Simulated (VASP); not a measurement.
A run of VASP 6.6.1:

File INCAR:

```
  ALGO = Normal
  EDIFF = 1E-8
  ENCUT = 520
  GGA = PS
  ISIF = 2
  ISMEAR = -1
  LASPH = T
  LCHARG = F
  LEFG = T
  LREAL = F
  LWAVE = F
  NBANDS = 10
  NELM = 100
  PREC = Accurate
  SIGMA = 0.03
```

KPOINTS

```
k-points
0
Gamma
  14 14 14
```

Contents of POSCAR:

```
Os
1.0
    0.0000000000      1.9061000000      1.9450000000
    1.9061000000      0.0000000000      1.9450000000
    1.9061000000      1.9061000000      0.0000000000
Os
1
Direct
    0.0000000000      0.0000000000      0.0000000000
```

Potentials or basis: VASP PAW PBE potentials, release 64 (Os).

The run is started by

```sh
$ cat potpaw_PBE.64/Os/POTCAR > POTCAR
$ mpirun -np 1 vasp_std > vasp.out
```

Hardware: 1 thread of Intel Xeon 8481C (shared host).

**Question.** How long does it take, and how much memory?

**Answer.** Wall time 20 s on 1 thread of Intel Xeon 8481C, with other jobs on the host, peak memory 0.15 GiB. Counts: scf iterations 14, k points 244.
